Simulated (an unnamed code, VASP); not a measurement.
# Two plane-wave programs on WS2

```
S W
1.0
     3.12555    0.00000    0.00000
    -1.56278    2.70681    0.00000
     0.00000    0.00000   24.85312
S W
2 1
Direct
  0.33333 0.66667 0.58914
  0.33333 0.66667 0.71613
  0.00000 0.00000 0.65339
```

Alike in both runs: task single point; functional LDA; k mesh 12 × 12 × 1; occupations gaussian, width 0.04 eV; no spin polarisation.

```csv
,VASP,unnamed code
version,VASP 6.6.1,unnamed code
potentials or method,"VASP PAW LDA potentials, release 64 (S, W_sv), cutoff 400 eV","scalar-relativistic, plane waves, PAW"
valence electrons in the cell,26,26
```

The unnamed code gave:

| Quantity | Value |
| --- | --- |
| gap on the k mesh at the Fermi level (eV) | 1.95 |
| least direct gap on the mesh (eV) | 2.03 |
| rms of the force components (eV/Å) | 0.302 |

Task: Which values does VASP return?

Result: gap on the k mesh at the Fermi level (eV): 1.95; least direct gap on the mesh (eV): 2.04; rms of the force components (eV/Å): 0.291.

LDA's correlation is that of Perdew and Zunger in VASP and of Perdew and Wang (1992) in the unnamed code. The unnamed code's warnings: xc potential rough in thin density.

Spin-orbit coupling is off throughout.

Cost of the runs:

|  | VASP | unnamed code |
| --- | --- | --- |
| wall time | not given | 9.9 s |
| run on | 1 core | 2 threads |
| processor | Intel Xeon 8259CL | Arm Neoverse N1 |
| launch command | `mpirun -np 1 vasp_std > vasp.out` | `dft run input.yaml --threads 2 --pin off --max-ram 5120MiB --backend cpu --events-out ev --progress --plain --runs-dir out` |

Each time is that of a single run on a host shared with other jobs, which can slow it. A run may also have computed things that aren't shown. The unnamed code was a development build. These times show the scale of the cost.
